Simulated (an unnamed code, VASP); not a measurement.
# Pb: VASP beside the unnamed code

```
Pb
1.0
     0.00000    2.47954    2.47954
     2.47954    0.00000    2.47954
     2.47954    2.47954    0.00000
Pb
1
Direct
  0.00000 0.00000 0.00000
```

Alike in both runs: task relaxation of cell and atoms; functional LDA; k mesh 14 × 14 × 14; occupations gaussian, width 0.1 eV; no spin polarisation.

|  | VASP | unnamed code |
| --- | --- | --- |
| version | VASP 6.6.1 | unnamed code |
| potentials or method | VASP PAW LDA potentials, release 64 (Pb_d) | scalar-relativistic, plane waves, PAW |
| plane-wave cutoff (eV) | 500 | 420 |
| valence electrons in the cell | 14 | 14 |

VASP gave:

| Quantity | Value |
| --- | --- |
| gap on the k mesh at the Fermi level, each at its own relaxed structure (eV) | none |
| relaxed volume (Å³/atom) | 29.12 |
| relaxed length of the cell vector where the two differ most in proportion (Å) | 3.453 |

Q: Which values does the unnamed code return?

A: gap on the k mesh at the Fermi level, each at its own relaxed structure (eV): none; relaxed volume (Å³/atom): 29.09; relaxed length of the cell vector where the two differ most in proportion (Å): 3.452.

LDA's correlation is that of Perdew and Zunger in VASP and of Perdew and Wang (1992) in the unnamed code. A gap of «none» marks a metal or a gap that the smearing closes.

Neither program's run includes spin-orbit coupling.

Time and hardware:

- unnamed code: 10 s of wall time on 1 thread of an Intel Xeon Platinum 8375C (Ice Lake), started by `dft run input.yaml --threads 1 --pin off --max-ram 2560MiB --backend cpu --events-out ev --progress --plain --runs-dir out`.

Each time is that of a single run on a host shared with other jobs, which can slow it. The unnamed code's time covers its whole relaxation, of 4 steps. The unnamed code was a development build. These times show the scale of the cost.
